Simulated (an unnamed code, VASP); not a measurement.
## Two plane-wave programs on SnSe5

INCAR

```
PREC     = Accurate       # precision mode
ENCUT    = 600            # plane-wave cutoff, eV
EDIFF    = 1E-6           # SCF threshold, eV
ISMEAR   = 0              # smearing method
SIGMA    = 0.1            # smearing width, eV
LREAL    = False          # projectors in reciprocal space
LASPH    = True           # aspherical terms in the spheres
NELM     = 60             # most SCF steps
ALGO     = Normal         # electronic algorithm
ISIF     = 3              # what is computed and relaxed
LWAVE    = False          # write WAVECAR
LCHARG   = False          # write CHGCAR
GGA      = PE             # functional
IBRION   = 2              # ionic algorithm
NSW      = 100            # ionic steps
EDIFFG   = -0.01          # ionic threshold
```

KPOINTS

```
regular mesh
0
Gamma
  12 12 4
```

Contents of POSCAR:

```
SnSe5
1.0
    3.7035522081      0.0000000000      0.0000000000
   -1.8517761040      3.2073702965      0.0000000000
    0.0000000000      0.0000000000     15.1767034235
Sn Se
1 5
Direct
    0.0000000000      0.0000000000      0.0000000000
    0.6666666667      0.3333333333      0.8849477511
    0.0000000000      0.0000000000      0.6144578276
    0.6666666667      0.3333333333      0.5000000000
    0.0000000000      0.0000000000      0.3855421724
    0.6666666667      0.3333333333      0.1150522489
```

Input for the unnamed code:

```yaml
crystal:
  lattice:
    - [3.7035517639, 0.0, 0.0]
    - [-1.851775882, 3.2073699118, 0.0]
    - [0.0, 0.0, 15.1767026495]
  atoms:
    - { symbol: Sn, position: [0.0, 0.0, 0.0] }
    - { symbol: Se, position: [0.6666666667, 0.3333333333, 0.8849477244] }
    - { symbol: Se, position: [0.0, 0.0, 0.6144578341] }
    - { symbol: Se, position: [0.6666666667, 0.3333333333, 0.5] }
    - { symbol: Se, position: [0.0, 0.0, 0.3855421659] }
    - { symbol: Se, position: [0.6666666667, 0.3333333333, 0.1150522756] }
basis:
  ecutwfc: 420
kpoints:
  mp_grid: { grid: [12, 12, 4] }
hamiltonian:
  xc: pbe
scf:
  occupations: { method: gaussian, width: 0.1 }
output:
  forces: true
  stress: true
  eigenvalues: true
relax:
  adjacent_minimum: "off"
  f_tol: 0.01
  max_steps: 80
  cell: { stress_tol: 0.05 }
```

Change from the starting cell: species swapped into the Mg5Cd type (P-6m2, No. 187).

Alike in both runs: task relaxation of cell and atoms; functional PBE; k mesh 12 × 12 × 4; occupations gaussian, width 0.1 eV; no spin polarisation.

```csv
,VASP,unnamed code
version,VASP 6.6.1,unnamed code
potentials or method,"VASP PAW PBE potentials, release 64 (Sn_d, Se), cutoff 600 eV","scalar-relativistic, plane waves, PAW"
valence electrons in the cell,44,94
```

VASP gave:

| Property | Result |
| --- | --- |
| gap on the k mesh at the Fermi level, each at its own relaxed structure (eV) | none |
| relaxed volume (Å³/atom) | 24.37 |
| relaxed length of the cell vector where the two differ most in proportion (Å) | 3.825 |

Task: Which values does the unnamed code return?

Result: gap on the k mesh at the Fermi level, each at its own relaxed structure (eV): none; relaxed volume (Å³/atom): 24.38; relaxed length of the cell vector where the two differ most in proportion (Å): 3.825.

A gap of «none» marks a metal or a gap that the smearing closes. VASP's potentials hold 44 valence electrons a cell and the unnamed code's 94, so a difference there can come from the potentials and not from the codes.

Noted on VASP's run: the volume moved by over 15 %.

How long it took:

|  | unnamed code | VASP |
| --- | --- | --- |
| wall time | 17 min | not given |
| run on | 1 thread | 1 core |
| processor | Arm Neoverse V1 | Intel Xeon 6975P-C (Granite Rapids) |
| launch command | `dft run input.yaml --threads 1 --pin off --max-ram 2560MiB --backend cpu --events-out ev --progress --plain --runs-dir out` | `mpirun -np 1 vasp_std > vasp.out` |

Each run was timed once on a shared host, so it is rough. The unnamed code's time covers its whole relaxation, of 15 steps. The unnamed code was a development build. These times show the scale of the cost.
